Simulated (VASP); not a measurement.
Wanted: the native input for a VASP 6.6.1 run.

| Quantity | Value |
| --- | --- |
| Task | relaxation of cell and atoms |
| Functional | PBE |
| Potentials or basis | VASP PAW PBE potentials, release 64 (Si, Br) |
| Cutoff | 600 eV |
| k mesh | 8 × 8 × 8 |
| Occupations | gaussian, width 0.1 eV |
| Spin | no spin polarisation |
| Dipole correction | no |
| Further INCAR settings | ALGO = Normal; EDIFF = 1e-06; IBRION = 2; EDIFFG = -0.01; NSW = 100; ISIF = 3 |

The structure of Si2Br3 lies in POSCAR:

```
Si2Br3
1.0
    5.7931155708      0.0000000000      0.0000000000
    0.0000000000      5.7931155708      0.0000000000
    0.0000000000      0.0000000000      5.0141615265
Si Br
2 3
Direct
    0.0000000000      0.0000000000      0.5000000000
    0.5000000000      0.5000000000      0.5000000000
    0.0000000000      0.0000000000      0.0000000000
    0.0000000000      0.5000000000      0.0000000000
    0.5000000000      0.0000000000      0.0000000000
```

The cell was generated, and may not be a known phase.

One way to write it, as run:

INCAR

```
ALGO = Normal
EDIFF = 1E-6
EDIFFG = -0.01
ENCUT = 600
GGA = PE
IBRION = 2
ISIF = 3
ISMEAR = 0
LASPH = True
LCHARG = False
LREAL = False
LWAVE = False
NELM = 80
NSW = 100
PREC = Accurate
SIGMA = 0.1
```

KPOINTS

```
k-points
0
Gamma
  8 8 8
```

Potentials or basis: VASP PAW PBE potentials, release 64 (Si, Br).

Command:

```sh
$ cat potpaw_PBE.64/Si/POTCAR potpaw_PBE.64/Br/POTCAR > POTCAR
$ mpirun -np 1 vasp_std > vasp.out
```

Results of the run:

```json
{
 "Relaxed volume": "31.84 Å³/atom",
 "Relaxed cell": "a = 5.544 Å, b = 5.544 Å, c = 5.181 Å, α = 90.00°, β = 90.00°, γ = 90.00°",
 "Space group after relaxing (to 0.1 Å)": "P4/mmm (No. 123)",
 "Energy gained by relaxing": "17.7 meV/atom",
 "Ionic steps": "10",
 "Pressure after relaxing": "0.0 GPa",
 "Band gap on the k mesh": "zero (an odd number of electrons rules out a gap without spin polarisation)"
}
```

Caveat: an odd number of electrons without spin polarisation forces a metal; a magnetic or distorted state may lie lower.

Wall time 14 min on 1 thread of Intel(R) Xeon(R) 6975P-C (Granite Rapids) (shared host), peak memory 0.48 GiB.
